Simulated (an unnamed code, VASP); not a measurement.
Two plane-wave programs on KI

POSCAR

```
KI
1.0
    0.0000000000      3.5442842980      3.5442842980
    3.5442842980      0.0000000000      3.5442842980
    3.5442842980      3.5442842980      0.0000000000
K I
1 1
Direct
    0.0000000000      0.0000000000      0.0000000000
    0.5000000000      0.5000000000      0.5000000000
```

Contents of INCAR.step1:

```
PREC     = Accurate       # precision mode
ENCUT    = 520            # plane-wave cutoff, eV
EDIFF    = 1E-5           # SCF threshold, eV
ISMEAR   = 0              # smearing method
SIGMA    = 0.01           # smearing width, eV
LREAL    = False          # projectors in reciprocal space
LASPH    = True           # aspherical terms in the spheres
NELM     = 60             # most SCF steps
ALGO     = Normal         # electronic algorithm
ISIF     = 2              # what is computed and relaxed
LWAVE    = True           # write WAVECAR
LCHARG   = False          # write CHGCAR
GGA      = PE             # functional
NBANDS   = 15             # bands
```

File INCAR.step2:

```
PREC     = Accurate       # precision mode
ENCUT    = 520            # plane-wave cutoff, eV
EDIFF    = 1E-6           # SCF threshold, eV
ISMEAR   = 0              # smearing method
SIGMA    = 0.01           # smearing width, eV
LREAL    = False          # projectors in reciprocal space
LASPH    = True           # aspherical terms in the spheres
NELM     = 60             # most SCF steps
ALGO     = Normal         # electronic algorithm
ISIF     = 2              # what is computed and relaxed
LWAVE    = False          # write WAVECAR
LCHARG   = False          # write CHGCAR
GGA      = PE             # functional
LHFCALC  = True           # exact exchange
AEXX     = 0.25           # exact-exchange fraction
PRECFOCK = Normal       
ISTART   = 1            
NBANDS   = 15             # bands
```

KPOINTS

```
Automatic mesh
0
Gamma
  4 4 4
```

Input for the unnamed code:

```yaml
crystal:
  lattice:
    - [0.0, 3.544284298, 3.544284298]
    - [3.544284298, 0.0, 3.544284298]
    - [3.544284298, 3.544284298, 0.0]
  atoms:
    - { symbol: K, position: [0.0, 0.0, 0.0] }
    - { symbol: I, position: [0.5, 0.5, 0.5] }
kpoints:
  mp_grid: { grid: [4, 4, 4] }
hamiltonian:
  xc: pbe0
scf:
  occupations: { method: fixed }
  n_extra_bands: 4
output:
  forces: true
  stress: true
  eigenvalues: true
```

Alike in both runs: task single point; functional PBE0; k mesh 4 × 4 × 4; no spin polarisation.

```csv
,VASP,unnamed code
version,VASP 6.6.1,unnamed code
potentials or method,"VASP PAW PBE potentials, release 64 (K_sv, I)",plane waves
plane-wave cutoff (eV),520,420
occupations,"gaussian, width 0.01 eV",fixed
valence electrons in the cell,16,26
```

|  | VASP | unnamed code | unnamed code less VASP |
| --- | --- | --- | --- |
| gap on the k mesh at the Fermi level (eV) | 5.64 | 5.63 | -0.007 |
| pressure (GPa) | 0.2 | 0.3 | +0.02 |

VASP's potentials hold 16 valence electrons a cell and the unnamed code's 26, so a difference there can come from the potentials and not from the codes. The unnamed code's warnings: stress exchange threshold loose, stress scf threshold loose.

Neither program's run includes spin-orbit coupling.

Time and hardware:

- unnamed code: 14 s of wall time on 4 threads of an Arm Neoverse N1, started by `dft run input.yaml --threads 4 --pin off --max-ram 3686MiB --backend cpu --events-out ev --progress --plain --runs-dir out`.

Each time is that of a single run on a shared host, so it is rough. A run may also have computed things that aren't shown. The unnamed code was a development build. These times show the scale of the cost.
